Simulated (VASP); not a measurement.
# Te2Pt in VASP: single point with PBE+D4

Aim: the single point of Te2Pt with PBE+D4.

Everything below comes from runs of VASP 6.6.1. Logs are shortened: lines on timing, memory, paths and dates and some standing lists are left out, and cuts for length are marked.

### Step 1. The cell of the first run

The cell holds a slab with vacuum, 3 atoms: a = 3.919 Å, b = 3.919 Å, c = 26.180 Å, α = 90.00°, β = 90.00°, γ = 120.00°.

### Step 2. Single point, PBE+D4

Contents of INCAR:

```
PREC = Accurate
ENCUT = 400
EDIFF = 1E-6
ISMEAR = 0
SIGMA = 0.04
LREAL = False
LASPH = True
NELM = 120
ALGO = Normal
ISIF = 2
LWAVE = False
LCHARG = False
LDIPOL = True
IDIPOL = 3
DIPOL = 0.5 0.5 0.328
GGA = PE
IVDW = 13
NBANDS = 18
GGA_COMPAT = False
NELMDL = -8
```

Contents of KPOINTS:

```
regular mesh
0
Gamma
  12 12 1
```

Contents of POSCAR:

```
Te2Pt
1.0
    3.9194990715      0.0000000000      0.0000000000
   -1.9597495357      3.3943857660      0.0000000000
    0.0000000000      0.0000000000     26.1800000000
Te Pt
2 1
Direct
    0.3333333333      0.6666666667      0.2727406190
    0.6666666667      0.3333333333      0.3822564841
    0.0000000000      0.0000000000      0.3275502110
```

Potentials or basis: VASP PAW PBE potentials, release 64 (Te, Pt).

Run with:

```sh
> cat potpaw_PBE.64/Te/POTCAR potpaw_PBE.64/Pt/POTCAR > POTCAR
> mpirun -np 1 vasp_std > vasp.out
```

OUTCAR:

```text
PREC = Accurate
   ENCUT = 400
   EDIFF = 1E-6
   ISMEAR = 0
   LREAL = False
   LASPH = True
   NELM = 120
   ISIF = 2
   GGA = PE
   IVDW = 13
   NELMDL = -8

 ion  position               nearest neighbor table
   1  0.333  0.667  0.273-   3 2.68   3 2.68   3 2.68   2 3.65   2 3.65   2 3.65
   2  0.667  0.333  0.382-   3 2.68   3 2.68   3 2.68   1 3.65   1 3.65   1 3.65
   3  0.000  0.000  0.328-   2 2.68   2 2.68   2 2.68   1 2.68   1 2.68   1 2.68

  LATTYP: Found a hexagonal cell.
 ALAT       =     3.9194990715
 C/A-ratio  =     6.6794249781

  Lattice vectors:

 A1 = (   3.9194990715,   0.0000000000,   0.0000000000)
 A2 = (  -1.9597495357,   3.3943857660,   0.0000000000)
 A3 = (   0.0000000000,   0.0000000000,  26.1800000000)

Analysis of symmetry for initial positions (statically):
=====================================================================
 Subroutine PRICEL returns:
 Original cell was already a primitive cell.

 Routine SETGRP: Setting up the symmetry group for a
 hexagonal supercell.

 Subroutine GETGRP returns: Found  6 space group operations
 (whereof  6 operations were pure point group operations)
 out of a pool of 24 trial point group operations.

The static configuration has the point symmetry C_3v.

Analysis of symmetry for dynamics (positions and initial velocities):
=====================================================================
 Subroutine PRICEL returns:
 Original cell was already a primitive cell.

 Routine SETGRP: Setting up the symmetry group for a
 hexagonal supercell.

 Subroutine GETGRP returns: Found  6 space group operations
 (whereof  6 operations were pure point group operations)
 out of a pool of 24 trial point group operations.

The dynamic configuration has the point symmetry C_3v.

 Subroutine INISYM returns: Found  6 space group operations
 (whereof  6 operations are pure point group operations),
 and found     1 'primitive' translations

----------------------------------------------------------------------------------------

                                     Primitive cell

  volume of cell :     348.3064

  direct lattice vectors                    reciprocal lattice vectors
     3.919499072  0.000000000  0.000000000     0.255134644  0.147302055  0.000000000
    -1.959749536  3.394385766  0.000000000     0.000000000  0.294604111  0.000000000
     0.000000000  0.000000000 26.180000000     0.000000000  0.000000000  0.038197097

  length of vectors
     3.919499072  3.919499071 26.180000000     0.294604111  0.294604111  0.038197097

  position of ions in fractional coordinates (direct lattice)
     0.333333333  0.666666667  0.272740619
     0.666666667  0.333333333  0.382256484
     0.000000000  0.000000000  0.327550211

  ion indices of the primitive-cell ions
   primitive index   ion index
                 1           1
                 2           2
                 3           3

----------------------------------------------------------------------------------------

 KPOINTS: regular mesh

Automatic generation of k-mesh.
 Grid dimensions read from file:
 generate k-points for:   12   12    1

 Generating k-lattice:

  Cartesian coordinates                     Fractional coordinates (reciprocal lattice)
     0.021261220  0.012275171  0.000000000     0.083333333  0.000000000  0.000000000
     0.000000000  0.024550343  0.000000000     0.000000000  0.083333333  0.000000000
     0.000000000  0.000000000  0.038197097     0.000000000  0.000000000  1.000000000

  Length of vectors
     0.024550343  0.024550343  0.038197097

  Shift w.r.t. Gamma in fractional coordinates (k-lattice)
     0.000000000  0.000000000  0.000000000

 Subroutine IBZKPT returns following result:
 ===========================================

 Found     19 irreducible k-points:

 Following reciprocal coordinates:
            Coordinates               Weight
  0.000000  0.000000  0.000000      1.000000
  0.083333  0.000000  0.000000      6.000000
  0.166667 -0.000000  0.000000      6.000000
  0.250000  0.000000  0.000000      6.000000
  0.333333  0.000000  0.000000      6.000000
  0.416667  0.000000  0.000000      6.000000
[... 11 lines left out ...]
  0.333333  0.250000  0.000000     12.000000
  0.333333  0.333333  0.000000      2.000000
   k-points           NKPTS =     19   k-points in BZ     NKDIM =     19   number of bands    NBANDS=     18
   number of dos      NEDOS =    301   number of ions     NIONS =      3
   total plane-waves  NPLWV = 141120
   dimension x,y,z NGX =    28 NGY =   28 NGZ =  180
   dimension x,y,z NGXF=    56 NGYF=   56 NGZF=  360
   ions per type =               2   1
   NGX,Y,Z   is equivalent  to a cutoff of  11.88, 11.88, 11.43 a.u.
   NGXF,Y,Z  is equivalent  to a cutoff of  23.75, 23.75, 22.86 a.u.
 SYSTEM =  unknown system
   PREC   = accura    normal or accurate (medium, high low for compatibility)
   ISTART =      0    job   : 0-new  1-cont  2-samecut
   ICHARG =      2    charge: 1-file 2-atom 10-const
   ISPIN  =      1    spin polarized calculation?
   LNONCOLLINEAR =      F non collinear calculations
   LSORBIT =      F    spin-orbit coupling
   LASPH  =      T    aspherical Exc in radial PAW
   ENCUT  =  400.0 eV  29.40 Ry    5.42 a.u.   6.39  6.39 42.69*2*pi/ulx,y,z
   NELM   =    120;   NELMIN=  2; NELMDL= -8     # of ELM steps
   EDIFF  = 0.1E-05   stopping-criterion for ELM
   LREAL  =      F    real-space projection
   EDIFFG = 0.1E-04   stopping-criterion for IOM
   NSW    =      0    number of steps for IOM
   IBRION =     -1    ionic relax: 0-MD 1-quasi-New 2-CG
   NFREE  =      0    steps in history (QN), initial steepest desc. (CG)
   ISIF   =      2    stress and relaxation
   ISYM   =      2    0-nonsym 1-usesym 2-fastsym
   POTIM  = 0.5000    time-step for ionic-motion
   TEBEG  =    0.0;   TEEND  =   0.0 temperature during run
   PSTRESS=    0.0 pullay stress
   NELECT =      22.0000    total number of electrons
   NUPDOWN=      -1.0000    fix difference up-down
   EMIN   =  10.00;   EMAX   =-10.00  energy-range for DOS
   EFERMI =   0.00;   METHOD = LEGACY
   ISMEAR =     0;   SIGMA  =   0.04  broadening in eV -4-tet -1-fermi 0-gaus
   EFERMI_NEDOS =   21; number of points for ismear=-14 and -15
   IALGO  =     38    algorithm
   IMIX   =      4    mixing-type and parameters
     AMIX     =   0.40;   BMIX     =  1.00
     AMIX_MAG =   1.60;   BMIX_MAG =  1.00
  volume/ion in A,a.u.               =     116.10       783.50
  Fermi-wavevector in a.u.,A,eV,Ry     =   0.651971  1.232047  5.783385  0.425067
  Thomas-Fermi vector in A             =   1.721742
   LORBIT       =      0    0 simple, 1 ext, 2 COOP (PROOUT), +10 PAW based schemes
   GGA     = PE    functional components
   LHFCALC =     F    Hartree Fock is set to
   AEXX    =    0.0000 exact exchange contribution
   IVDW    =    13    specifies the selected vdW correction
   LEPSILON=     F    determine dielectric tensor
   LRPA    =     F    only Hartree local field effects (RPA)
 non-spin polarized calculation
 Gauss-broadening in eV      SIGMA  =   0.04
  energy-cutoff  :      400.00
  volume of cell :      348.31
 maximum number of plane-waves:      6383
 NGX is ok and might be reduce to    28
   NGX = 13   NGY = 13   NGZ = 85

 dipolmoment           0.000000      0.000000     -0.000066 electrons x Angstroem

 number of electron      21.9999996 magnetization

 dipolmoment           0.000000      0.000000      0.000058 electrons x Angstroem

 Free energy of the ion-electron system (eV)
  ---------------------------------------------------
  ext. energy  EPLUGINS =         0.00000000
  ---------------------------------------------------
  free energy    TOTEN  =       -13.43988020 eV

  energy without entropy =      -13.43988020  energy(sigma->0) =      -13.43988020

 E-fermi :  -1.6134     XC(G=0):  -2.7737

 val. band max:       -1.8100013028   @ k =   0.0000   0.0000   0.0000
 cond. band min:      -1.3222029457   @ k =   0.2500   0.2500   0.0000
 fundamental gap:      0.4877983571
 Fermi energy:        -1.6134082605

 k-point     1 :       0.0000    0.0000    0.0000
  band No.  band energies     occupation
      1     -14.9713      2.00000
      2     -13.0506      2.00000
      3      -7.3054      2.00000
      4      -7.0846      2.00000
      5      -7.0846      2.00000
      6      -5.4099      2.00000
[... 10 lines left out ...]
     17       2.7828      0.00000
     18       3.4038      0.00000

 k-point     2 :       0.0833    0.0000    0.0000
  band No.  band energies     occupation
      1     -14.8914      2.00000
      2     -13.0404      2.00000
      3      -7.2349      2.00000
      4      -7.1165      2.00000
      5      -7.0485      2.00000
      6      -5.4767      2.00000
[... 10 lines left out ...]
     17       2.9887      0.00000
     18       3.5020      0.00000

 k-point     3 :       0.1667   -0.0000    0.0000
  band No.  band energies     occupation
      1     -14.6587      2.00000
      2     -13.0146      2.00000
      3      -7.1903      2.00000
      4      -7.0199      2.00000
      5      -6.9545      2.00000
      6      -5.7303      2.00000
[... 10 lines left out ...]
     17       3.1916      0.00000
     18       3.6017      0.00000

 k-point     4 :       0.2500    0.0000    0.0000
  band No.  band energies     occupation
      1     -14.2980      2.00000
      2     -12.9855      2.00000
      3      -7.2408      2.00000
      4      -6.8479      2.00000
      5      -6.7493      2.00000
      6      -6.2257      2.00000
[... 270 lines left out ...]
      4      -7.0553      2.00000
      5      -6.6259      2.00000
      6      -5.9736      2.00000
[... 10 lines left out ...]
     17       5.2163      0.00000
     18       5.2360      0.00000

 k-point    18 :       0.3333    0.2500    0.0000
  band No.  band energies     occupation
      1     -13.0816      2.00000
      2     -12.9762      2.00000
      3      -7.8097      2.00000
      4      -7.0711      2.00000
      5      -6.7781      2.00000
      6      -5.8181      2.00000
[... 10 lines left out ...]
     17       5.2796      0.00000
     18       5.6215      0.00000

 k-point    19 :       0.3333    0.3333    0.0000
  band No.  band energies     occupation
      1     -12.9862      2.00000
      2     -12.9817      2.00000
      3      -7.6690      2.00000
      4      -7.1010      2.00000
      5      -7.0984      2.00000
      6      -5.7405      2.00000
[... 10 lines left out ...]
     17       5.1868      0.00000
     18       5.7956      0.00000

------------------------ aborting loop because EDIFF is reached ----------------------------------------

 vacuum level on the upper side and lower side of the slab       (xc-potential included)        -0.007        -0.008

  DFT-D4 for vdW energy calculation

  Edisp (eV):   -1.21609

  FORCE on cell =-STRESS in cart. coord.  units (eV):
  Direction    XX          YY          ZZ          XY          YZ          ZX
  --------------------------------------------------------------------------------------
  -------------------------------------------------------------------------------------
  Total       0.82868     0.82868    -0.05607     0.00000     0.00000     0.00000
  in kB       3.81184     3.81184    -0.25789     0.00000     0.00000     0.00000
  external pressure =        2.46 kB  Pullay stress =        0.00 kB

 VOLUME and BASIS-vectors are now :
 -----------------------------------------------------------------------------
  energy-cutoff  :      400.00
  volume of cell :      348.31
      direct lattice vectors                 reciprocal lattice vectors
     3.919499072  0.000000000  0.000000000     0.255134644  0.147302055  0.000000000
    -1.959749536  3.394385766  0.000000000     0.000000000  0.294604111  0.000000000
     0.000000000  0.000000000 26.180000000     0.000000000  0.000000000  0.038197097

 POSITION                                       TOTAL-FORCE (eV/Angst)
 -----------------------------------------------------------------------------------
     -0.00000      2.26292      7.14035         0.000000     -0.000000      0.029331
      1.95975      1.13146     10.00747        -0.000000     -0.000000     -0.011142
      0.00000      0.00000      8.57526        -0.000000      0.000000     -0.018189
 -----------------------------------------------------------------------------------
    total drift:                               -0.000000      0.000000     -0.000132

  FREE ENERGIE OF THE ION-ELECTRON SYSTEM (eV)
  ---------------------------------------------------
  free  energy   TOTEN  =       -14.6559660171 eV

  energy  without entropy=      -14.6559660171  energy(sigma->0) =      -14.65596602

 vacuum level on the upper side and lower side of the slab         2.721         2.720
```

Run time: 3.5 min. Hardware: 1 thread of Intel Xeon 8481C, shared host; peak memory 0.41 GiB.

Results:

| Item | Value |
| --- | --- |
| Free energy | -14.6560 eV |
| Largest force | 0.029 eV/Å |
| Band gap on the k mesh | 0.49 eV (least direct gap 1.17 eV) |
| Dispersion energy per atom | -0.405 eV |

Forces in eV/Å, atoms in the order of the input:
```
Te   0.000  0.000  0.029
Te   0.000  0.000 -0.011
Pt   0.000  0.000 -0.018
```

Levels at points of the mesh, in eV from the valence-band top:
```
           k point  band 7  band 8  band 9  band 10  band 11  band 12  band 13  band 14  band 15  band 16
(0.00, 0.00, 0.00)   -3.60   -2.25   -1.02     0.00     0.00     2.35     2.35     3.65     3.96     4.44
(0.50, 0.00, 0.00)   -3.16   -3.11   -2.82    -2.09    -1.97     1.53     1.96     3.04     4.80     5.64
```

Caveat: spin-orbit coupling is left out, which moves the levels of the heavy elements.
